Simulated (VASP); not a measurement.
# Mg16HO16 (a cell with a defect) in VASP: single point with PBE0

Aim: the single point of Mg16HO16 (a cell with a defect) with PBE0.

Program: VASP 6.6.1. These are calculated values, not measurements. Logs are shortened: lines on timing, memory, paths and dates and some standing lists are left out, and cuts for length are marked.

### 1 The cell of the first run

The cell holds a defect, 33 atoms: a = 7.369 Å, b = 7.369 Å, c = 7.369 Å, α = 109.47°, β = 109.47°, γ = 109.47°.

### 2 Single point, PBE0

Input file POSCAR:

```
Mg16HO16
1.0
   -4.2543812300      4.2543812300      4.2543812300
    4.2543812300     -4.2543812300      4.2543812300
    4.2543812300      4.2543812300     -4.2543812300
Mg O H
16 16 1
Direct
    0.0006490000      0.0029731300      0.0021905500
    0.0071125100      0.2541106000      0.7534355000
    0.0009225500      0.4988390100      0.4980760900
    0.0070967000      0.7542038500      0.2533351500
    0.2578911000      0.0070264100      0.7513139900
    0.2525612500      0.2505226900      0.5025174800
    0.2525368600      0.5032778700      0.2497053100
    0.2578963800      0.7521184400      0.0062574500
    0.5020795000      0.0016527900      0.5009365600
    0.5067818300      0.2514467700      0.2506897500
    0.5020921600      0.5016977200      0.0009229800
    0.5068763800      0.7566014100      0.7558273000
    0.7547933800      0.0060693100      0.2491733500
    0.7547706200      0.2499841100      0.0052848000
    0.7553592100      0.4812421600      0.7743642300
    0.7553898900      0.7752996400      0.4805007600
    0.0095074700      0.0073219100      0.5026373500
    0.0096209700      0.2553645900      0.2545692600
    0.0094488900      0.5033931700      0.0064978600
   -0.0405597700      0.7304702600      0.7297511000
    0.2539803500      0.0036177400      0.2496404900
    0.2539707500      0.2504172900      0.0028508300
    0.2539384100      0.5047605600      0.7507942800
    0.2539418800      0.7515407200      0.5039669200
    0.4983064800     -0.0002337700     -0.0010043900
    0.5001258000      0.2491841200      0.7514509500
    0.5413059800      0.5213072000      0.5206570400
    0.5000395700      0.7521825900      0.2483589100
    0.7539337400      0.0061104200      0.7515731900
    0.7540888200      0.2493782900      0.5022393600
    0.7540956300      0.5030205600      0.2486559400
    0.7539264800      0.7523308700      0.0053254100
    0.7522927800      0.6259634700      0.6251371000
```

Input file INCAR.step1:

```
SYSTEM = Mg16HO16
  PREC = Accurate
  ENCUT = 520
  EDIFF = 1E-5
  ISMEAR = -1
  SIGMA = 0.01
  LREAL = Auto
  LASPH = .True.
  NELM = 120
  ALGO = Normal
  ISIF = 2
  LWAVE = .True.
  LCHARG = .False.
  GGA = PE
  NELECT = 128.0
  NBANDS = 86
  GGA_COMPAT = .False.
```

Input file INCAR.step2:

```
SYSTEM = Mg16HO16
  PREC = Accurate
  ENCUT = 520
  EDIFF = 1E-6
  ISMEAR = -1
  SIGMA = 0.01
  LREAL = Auto
  LASPH = .True.
  NELM = 120
  ALGO = Normal
  ISIF = 2
  LWAVE = .False.
  LCHARG = .False.
  GGA = PE
  LHFCALC = .True.
  AEXX = 0.25
  PRECFOCK = Fast
  ISTART = 1
  NELECT = 128.0
  NBANDS = 86
  GGA_COMPAT = .False.
```

Input file KPOINTS:

```
Automatic mesh
0
Gamma
  1 1 1
  0 0 0
```

Potentials or basis: VASP PAW PBE potentials, release 64 (Mg, O, H).

Command:

```sh
$ cat potpaw_PBE.64/Mg/POTCAR potpaw_PBE.64/O/POTCAR potpaw_PBE.64/H/POTCAR > POTCAR
$ cp INCAR.step1 INCAR
$ mpirun -np 1 vasp_gam > vasp.out
$ cp INCAR.step2 INCAR
$ mpirun -np 1 vasp_gam > vasp.out
```

OUTCAR:

```text
SYSTEM = Mg16HO16
   PREC = Accurate
   ENCUT = 520
   EDIFF = 1E-6
   ISMEAR = -1
   LREAL = Auto
   LASPH = .True.
   NELM = 120
   ISIF = 2
   GGA = PE
   LHFCALC = .True.
   AEXX = 0.25
   PRECFOCK = Fast
   ISTART = 1
   NELECT = 128.0

 ion  position               nearest neighbor table
   1  0.001  0.003  0.002-  18 2.11  22 2.13  21 2.13  29 2.13  32 2.13  20 2.16  13 2.97  14 2.97
                            12 2.97   2 3.01   4 3.01   7 3.01   6 3.01  10 3.05   8 3.06   5 3.06
   2  0.007  0.254  0.753-  29 2.12  30 2.13  22 2.13  17 2.13  19 2.13  23 2.13  16 2.89  15 2.89
                            11 2.98   7 2.99   6 2.99   5 3.00   8 3.00   1 3.01   3 3.01  14 3.03
   3  0.001  0.499  0.498-  18 2.11  23 2.13  24 2.13  31 2.13  30 2.13  20 2.16  13 2.96  14 2.96
                            10 2.97   6 3.01   7 3.01   2 3.01   4 3.01  12 3.04   8 3.06   5 3.06
   4  0.007  0.754  0.253-  32 2.12  31 2.13  21 2.13  19 2.13  17 2.13  24 2.13  16 2.89  15 2.89
                             9 2.98   6 2.99   7 2.99   8 3.00   5 3.00   1 3.01   3 3.01  13 3.03
   5  0.258  0.007  0.751-  26 2.06  25 2.11  17 2.12  22 2.12  24 2.12  20 2.36   6 2.96   9 2.98
                            11 2.98  14 2.99   2 3.00   4 3.00  10 3.00  12 3.00  16 3.03   1 3.06
   6  0.253  0.251  0.503-  17 2.07  18 2.11  26 2.12  23 2.13  21 2.13  27 2.31   5 2.96   4 2.99
                             2 2.99  13 3.00   9 3.00  11 3.00   3 3.01   1 3.01  15 3.04   7 3.04
   7  0.253  0.503  0.250-  19 2.07  18 2.11  28 2.12  24 2.13  22 2.13  27 2.31   8 2.96   2 2.99
                             4 2.99  14 3.00  11 3.00   9 3.00   3 3.01   1 3.01  16 3.04   6 3.04
   8  0.258  0.752  0.006-  28 2.06  25 2.11  19 2.12  21 2.12  23 2.12  20 2.36   7 2.96  11 2.98
                             9 2.98  13 2.99   4 3.00   2 3.00  10 3.00  12 3.00  15 3.03   1 3.06
   9  0.502  0.002  0.501-  29 2.12  30 2.12  26 2.13  28 2.13  24 2.13  21 2.13  15 2.89  16 2.90
                             5 2.98   8 2.98   4 2.98   7 3.00   6 3.00  12 3.01  10 3.01  14 3.03
  10  0.507  0.251  0.251-  25 2.11  21 2.13  22 2.13  31 2.13  30 2.13  27 2.16  13 2.97  14 2.97
                             3 2.97   8 3.00   5 3.00  11 3.01   9 3.01   6 3.04   7 3.04   1 3.05
  11  0.502  0.502  0.001-  32 2.12  31 2.12  28 2.13  26 2.13  22 2.13  23 2.13  16 2.90  15 2.90
                             8 2.98   5 2.98   2 2.98   7 3.00   6 3.00  12 3.01  10 3.01  13 3.03
  12  0.507  0.757  0.756-  25 2.11  24 2.13  23 2.13  32 2.13  29 2.13  27 2.16  13 2.97  14 2.97
                             1 2.97   8 3.00   5 3.00   9 3.01  11 3.01   3 3.04   6 3.04   7 3.05
  13  0.755  0.006  0.249-  32 2.11  30 2.12  18 2.12  25 2.13  17 2.16  28 2.16  16 2.78  14 2.93
                             3 2.96   1 2.97  12 2.97  10 2.97   8 2.99   6 3.00   4 3.03   2 3.03
  14  0.755  0.250  0.005-  29 2.11  31 2.12  18 2.12  25 2.13  19 2.16  26 2.16  15 2.78  13 2.93
                             3 2.96   1 2.97  12 2.97  10 2.97   5 2.99   7 3.00   2 3.03   4 3.03
  15  0.755  0.481  0.774-  33 1.77  19 1.98  26 1.99  30 2.15  20 2.15  32 2.16  27 2.19  14 2.78
                             2 2.89   4 2.89   9 2.89  11 2.90   8 3.03   6 3.04   1 3.15   3 3.15
  16  0.755  0.775  0.481-  33 1.77  17 1.98  28 1.99  31 2.15  20 2.15  29 2.16  27 2.19  13 2.78
                             2 2.89   4 2.89  11 2.90   9 2.90   5 3.03   7 3.04   1 3.15   3 3.15
  17  0.010  0.007  0.503-  16 1.98   6 2.07   5 2.12   2 2.13   4 2.13  13 2.16
  18  0.010  0.255  0.255-   7 2.11   6 2.11   3 2.11   1 2.11  13 2.12  14 2.12
  19  0.009  0.503  0.006-  15 1.98   7 2.07   8 2.12   4 2.13   2 2.13  14 2.16
  20  0.959  0.730  0.730-  33 1.25  15 2.15  16 2.15   1 2.16   3 2.16   8 2.36   5 2.36
  21  0.254  0.004  0.250-   8 2.12  10 2.13   4 2.13   1 2.13   6 2.13   9 2.13
  22  0.254  0.250  0.003-   5 2.12  10 2.13   2 2.13   1 2.13   7 2.13  11 2.13
  23  0.254  0.505  0.751-   8 2.12  12 2.13   3 2.13   2 2.13   6 2.13  11 2.13
  24  0.254  0.752  0.504-   5 2.12  12 2.13   3 2.13   4 2.13   7 2.13   9 2.13
  25  0.498  1.000  0.999-  10 2.11  12 2.11   8 2.11   5 2.11  13 2.13  14 2.13
  26  0.500  0.249  0.751-  15 1.99   5 2.06   6 2.12   9 2.13  11 2.13  14 2.16
  27  0.541  0.521  0.521-  33 1.27  12 2.16  10 2.16  15 2.19  16 2.19   6 2.31   7 2.31
  28  0.500  0.752  0.248-  16 1.99   8 2.06   7 2.12  11 2.13   9 2.13  13 2.16
  29  0.754  0.006  0.752-  14 2.11   9 2.12   2 2.12   1 2.13  12 2.13  16 2.16
  30  0.754  0.249  0.502-  13 2.12   9 2.12   2 2.13   3 2.13  10 2.13  15 2.15
  31  0.754  0.503  0.249-  14 2.12  11 2.12   4 2.13   3 2.13  10 2.13  16 2.15
  32  0.754  0.752  0.005-  13 2.11  11 2.12   4 2.12   1 2.13  12 2.13  15 2.16
  33  0.752  0.626  0.625-  20 1.25  27 1.27  15 1.77  16 1.77

  LATTYP: Found a body centered cubic cell.
 ALAT       =     8.5087624600

  Lattice vectors:

 A1 = (  -4.2543812300,   4.2543812300,   4.2543812300)
 A2 = (   4.2543812300,  -4.2543812300,   4.2543812300)
 A3 = (   4.2543812300,   4.2543812300,  -4.2543812300)

Analysis of symmetry for initial positions (statically):
=====================================================================
 Subroutine PRICEL returns:
 Original cell was already a primitive cell.

 Routine SETGRP: Setting up the symmetry group for a
 body centered cubic supercell.

[... 135 lines left out ...]
 Following reciprocal coordinates:
            Coordinates               Weight
  0.000000  0.000000  0.000000      1.000000
   k-points           NKPTS =      1   k-points in BZ     NKDIM =      1   number of bands    NBANDS=     86
   number of dos      NEDOS =    301   number of ions     NIONS =     33
   total plane-waves  NPLWV = 175616
   dimension x,y,z NGX =    56 NGY =   56 NGZ =   56
   dimension x,y,z NGXF=   112 NGYF=  112 NGZF=  112
   ions per type =              16  16   1
   NGX,Y,Z   is equivalent  to a cutoff of  12.63, 12.63, 12.63 a.u.
   NGXF,Y,Z  is equivalent  to a cutoff of  25.27, 25.27, 25.27 a.u.
 SYSTEM =  Mg16HO16
   PREC   = accura    normal or accurate (medium, high low for compatibility)
   ISTART =      1    job   : 0-new  1-cont  2-samecut
   ICHARG =      0    charge: 1-file 2-atom 10-const
   ISPIN  =      1    spin polarized calculation?
   LNONCOLLINEAR =      F non collinear calculations
   LSORBIT =      F    spin-orbit coupling
   LASPH  =      T    aspherical Exc in radial PAW
   ENCUT  =  520.0 eV  38.22 Ry    6.18 a.u.  13.70 13.70 13.70*2*pi/ulx,y,z
   NELM   =    120;   NELMIN=  2; NELMDL=  0     # of ELM steps
   EDIFF  = 0.1E-05   stopping-criterion for ELM
   LREAL  =      T    real-space projection
   EDIFFG = 0.1E-04   stopping-criterion for IOM
   NSW    =      0    number of steps for IOM
   IBRION =     -1    ionic relax: 0-MD 1-quasi-New 2-CG
   NFREE  =      0    steps in history (QN), initial steepest desc. (CG)
   ISIF   =      2    stress and relaxation
   ISYM   =      3    0-nonsym 1-usesym 2-fastsym
   POTIM  = 0.5000    time-step for ionic-motion
   TEBEG  =    0.0;   TEEND  =   0.0 temperature during run
   PSTRESS=    0.0 pullay stress
   NELECT =     128.0000    total number of electrons
   NUPDOWN=      -1.0000    fix difference up-down
   EMIN   =  10.00;   EMAX   =-10.00  energy-range for DOS
   EFERMI =   0.00;   METHOD = LEGACY
   ISMEAR =    -1;   SIGMA  =   0.01  broadening in eV -4-tet -1-fermi 0-gaus
   EFERMI_NEDOS =   21; number of points for ismear=-14 and -15
   IALGO  =     38    algorithm
   IMIX   =      1    mixing-type and parameters
     AMIX     =   0.40;   BMIX     =  1.00
     AMIX_MAG =   1.60;   BMIX_MAG =  1.00
  volume/ion in A,a.u.               =       9.33        62.99
  Fermi-wavevector in a.u.,A,eV,Ry     =   1.221673  2.308628 20.306500  1.492486
  Thomas-Fermi vector in A             =   2.356847
   LORBIT       =      0    0 simple, 1 ext, 2 COOP (PROOUT), +10 PAW based schemes
   GGA     = PE    functional components
   LHFCALC =     T    Hartree Fock is set to
   PRECFOCK=fast      Normal, Fast or Accurate (Low or Medium for compatibility)
   ENCUT4O =  -1.0   cutoff for four orbital integrals eV
   NKREDX  =     1    reduce k-point grid by
   NKREDY  =     1    reduce k-point grid by
   NKREDZ  =     1    reduce k-point grid by
   AEXX    =    0.2500 exact exchange contribution
   HFSCREEN=    0.0000 screening length (either q_TF or 0.3 A-1)
   HFSCREENC=   0.0000 screening length for correlation (either q_TF or 0.3 A-1)
   ENCUTFOCK=  -1.0 apply spherical cutoff to Coloumb kernel
   IVDW    =     0    specifies the selected vdW correction
   LEPSILON=     F    determine dielectric tensor
   LRPA    =     F    only Hartree local field effects (RPA)
 non-spin polarized calculation
  energy-cutoff  :      520.00
  volume of cell :      308.01
 maximum number of plane-waves:      4196
 NGX is ok and might be reduce to    54

 number of electron     127.9999996 magnetization

 Free energy of the ion-electron system (eV)
  ---------------------------------------------------
  ext. energy  EPLUGINS =         0.00000000
  ---------------------------------------------------
  free energy    TOTEN  =      -244.78318709 eV

  energy without entropy =     -244.78318709  energy(sigma->0) =     -244.78318709

 E-fermi :   1.6423     XC(G=0):  -8.5729

 val. band max:        1.3091395862   @ k =   0.0000   0.0000   0.0000
 cond. band min:       8.2256582358   @ k =   0.0000   0.0000   0.0000
 fundamental gap:      6.9165186496
 Fermi energy:         1.6422820640

 k-point     1 :       0.0000    0.0000    0.0000
  band No.  band energies     occupation
      1     -18.2635      2.00000
      2     -17.0396      2.00000
      3     -16.7210      2.00000
      4     -16.2954      2.00000
      5     -16.2595      2.00000
      6     -16.2030      2.00000
[... 68 lines left out ...]
     75      13.3503      0.00000
     76      13.4226      0.00000
 [bands above 76 left out]

------------------------ aborting loop because EDIFF is reached ----------------------------------------

  FORCE on cell =-STRESS in cart. coord.  units (eV):
  Direction    XX          YY          ZZ          XY          YZ          ZX
  --------------------------------------------------------------------------------------
  -------------------------------------------------------------------------------------
  Total      -18.7846979    -16.3922701    -16.3837249      0.0172986     -7.1817349      0.0203851
  in kB      -97.7114805    -85.2669013    -85.2224523      0.0899815    -37.3568931      0.1060361
  external PRESSURE =     -89.4002780 kB  Pullay stress =       0.0000000 kB

 VOLUME and BASIS-vectors are now :
 -----------------------------------------------------------------------------
  energy-cutoff  :      520.00
  volume of cell :      308.01
      direct lattice vectors                 reciprocal lattice vectors
    -4.254381230  4.254381230  4.254381230     0.000000000  0.117525904  0.117525904
     4.254381230 -4.254381230  4.254381230     0.117525904  0.000000000  0.117525904
     4.254381230  4.254381230 -4.254381230     0.117525904  0.117525904  0.000000000

 POSITION                                       TOTAL-FORCE (eV/Angst)
 -----------------------------------------------------------------------------------
      0.01921     -0.00057      0.00609         0.050035     -0.000852     -0.004006
      4.25623      2.15458     -2.09406         0.004089     -0.003639      0.004072
      4.23733      0.00068      0.00717        -0.036587     -0.004997     -0.005997
      4.25626     -2.10069      2.16108        -0.000267      0.001671     -0.002577
      2.12910      4.26365     -2.06932        -0.000772     -0.002496      0.064252
      2.12923      2.14657      0.00241        -0.002198      0.007438     -0.070041
[... 25 lines left out ...]
      0.01587      0.02944      6.38554        -0.016208      0.011763      0.011406
      2.12212      3.19702      3.20406         0.035420      0.039959      0.033149
 -----------------------------------------------------------------------------------
    total drift:                               -0.007081     -0.007504     -0.003974

  FREE ENERGIE OF THE ION-ELECTRON SYSTEM (eV)
  ---------------------------------------------------
  free  energy   TOTEN  =      -244.7831870921 eV

  energy  without entropy=     -244.7831870921  energy(sigma->0) =     -244.78318709
```

Run time: 4 min. Hardware: 1 thread of AMD EPYC (Zen 3), shared host; peak memory 0.44 GiB.

Results:

| Quantity | Value |
| --- | --- |
| Free energy | -244.7832 eV |
| Largest force | 0.262 eV/Å |

Forces in eV/Å, atoms in the order of the input:
```
Mg   0.050 -0.001 -0.004
Mg   0.004 -0.004  0.004
Mg  -0.037 -0.005 -0.006
Mg   0.000  0.002 -0.003
Mg  -0.001 -0.002  0.064
Mg  -0.002  0.007 -0.070
Mg  -0.001 -0.071  0.005
Mg  -0.001  0.063 -0.006
Mg  -0.001 -0.007 -0.002
Mg  -0.018  0.003  0.003
Mg  -0.003 -0.005 -0.002
Mg   0.017  0.005  0.003
Mg   0.001 -0.006 -0.008
Mg   0.002 -0.008 -0.005
Mg   0.016 -0.012 -0.077
Mg   0.011 -0.071 -0.019
O    0.002 -0.011 -0.044
O    0.004 -0.005 -0.007
O    0.002 -0.040 -0.010
O   -0.032 -0.161 -0.151
O    0.005  0.001 -0.004
O    0.004 -0.001  0.001
O   -0.005  0.001 -0.001
O   -0.003  0.000  0.002
O    0.002  0.013  0.012
O   -0.001  0.017  0.040
O   -0.028  0.178  0.190
O    0.000  0.043  0.025
O   -0.022  0.012  0.010
O    0.006  0.007  0.006
O    0.009  0.004  0.008
O   -0.016  0.012  0.011
H    0.035  0.040  0.033
```

Caveat: the k points lie up to 1.04 Å⁻¹ apart, too coarse for converged energies, forces and pressures; the cell carries a net charge on a neutralising background, which shifts energy and pressure; the cell is charged against a uniform background, so pressure and absolute levels hang on convention; the PAW data sets were made with another functional, which shifts forces and pressure a little.
